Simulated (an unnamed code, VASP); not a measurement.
MgSnN: VASP beside the unnamed code

```
CELL_PARAMETERS angstrom
3.54454 0.02594 -0.04081
-1.74980 3.09401 0.04046
-0.11076 0.06285 9.50576
ATOMIC_POSITIONS crystal
Mg 0.02962 0.03761 0.24194
Mg 0.03166 0.96491 0.73834
Sn 0.66981 0.39915 0.01063
Sn 0.66247 0.32005 0.48983
N 0.65022 0.30263 0.23230
N 0.62288 0.30899 0.78696
```

Change from the starting cell: cell x2, atoms moved at random (sigma 0.15 Å) and cell strained at random (1.5 %), then relaxed without symmetry.

Alike in both runs: task relaxation of cell and atoms; functional PBE; k mesh 6 × 6 × 2; occupations gaussian, width 0.2 eV; no spin polarisation.

|  | VASP | unnamed code |
| --- | --- | --- |
| version | VASP 6.6.1 | unnamed code |
| potentials or method | VASP PAW PBE potentials, release 64 (Mg, Sn_d, N), cutoff 600 eV | scalar-relativistic, plane waves, PAW |
| valence electrons in the cell | 42 | 58 |

|  | VASP | unnamed code | unnamed code less VASP |
| --- | --- | --- | --- |
| gap on the k mesh at the Fermi level, each at its own relaxed structure (eV) | none | none | - |
| relaxed volume (Å³/atom) | 18.88 | 18.65 | -0.229 |
| relaxed cell length with the largest relative difference (Å) | 10.986 | 11.509 | +0.5233 |

A gap of «none» marks a metal or a gap that the smearing closes. VASP's potentials hold 42 valence electrons a cell and the unnamed code's 58, so a difference there can come from the potentials and not from the codes.

Cost of the runs:

|  | VASP | unnamed code |
| --- | --- | --- |
| wall time | not given | 6.2 min |
| run on | 1 core | 1 thread |
| processor | Intel Xeon 8259CL | Arm Neoverse V2 |
| launch command | `mpirun -np 1 vasp_std > vasp.out` | `dft run input.yaml --threads 1 --pin off --max-ram 2560MiB --backend cpu --events-out ev --progress --plain --runs-dir out` |

Each time is that of a single run on a shared host, so it is rough. The unnamed code's time covers its whole relaxation, of 27 steps. The unnamed code was a development build. These times show the scale of the cost.
